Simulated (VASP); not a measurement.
CdHg2Se3: single point with PBE

Crystal: CdHg2Se3.

```
Cd Hg Se
1.0
     4.41414    0.00000    0.00000
    -2.20707    3.82276    0.00000
     0.00000    0.00000   10.79390
Cd Hg Se
1 2 3
Direct
  0.00000 0.00000 0.00090
  0.66667 0.33333 0.66757
  0.33333 0.66667 0.33222
  0.00000 0.00000 0.75167
  0.66667 0.33333 0.41683
  0.33333 0.66667 0.08081
```

```yaml
Program: VASP 6.6.1
Task: single point
Functional: PBE
Potentials_or_basis: VASP PAW PBE potentials, release 64 (Cd, Hg, Se)
Cutoff: 500 eV
k_mesh: 12 × 12 × 4
Occupations: gaussian, width 0.1 eV
Spin: no spin polarisation
```

```json
{"Pressure": "0.2 GPa", "Band gap on the k mesh": "zero (filled and empty bands touch)"}
```

Forces in eV/Å, atoms in the order of the input:
```
Cd   0.000  0.000  0.002
Hg   0.000  0.000  0.000
Hg   0.000  0.000  0.000
Se   0.000  0.000 -0.001
Se   0.000  0.000 -0.002
Se   0.000  0.000  0.000
```

Levels at points of the mesh, in eV from the Fermi level:
| k point | band 24 | band 25 | band 26 | band 27 | band 28 | band 29 | band 30 | band 31 |
| --- | --- | --- | --- | --- | --- | --- | --- | --- |
| (0.00, 0.00, 0.00) | -0.60 | -0.60 | -0.10 | -0.07 | -0.07 | 1.16 | 1.68 | 5.58 |
| (0.50, 0.00, 0.00) | -1.75 | -1.60 | -1.25 | -1.10 | 2.14 | 2.38 | 3.06 | 3.16 |
| (0.00, 0.00, 0.50) | -0.41 | -0.41 | -0.19 | -0.19 | 0.76 | 0.95 | 1.61 | 5.17 |
| (0.50, 0.00, 0.50) | -1.80 | -1.66 | -0.87 | -0.87 | 1.32 | 2.82 | 3.15 | 3.91 |

It took 7 min on 1 thread of Oxide Virtual Turin-like Processor, on a shared host, peak memory 0.5 GiB.

Caveat: semilocal functionals underestimate gaps, and a narrow one can read as zero; spin-orbit coupling is left out, which moves the levels of the heavy elements.
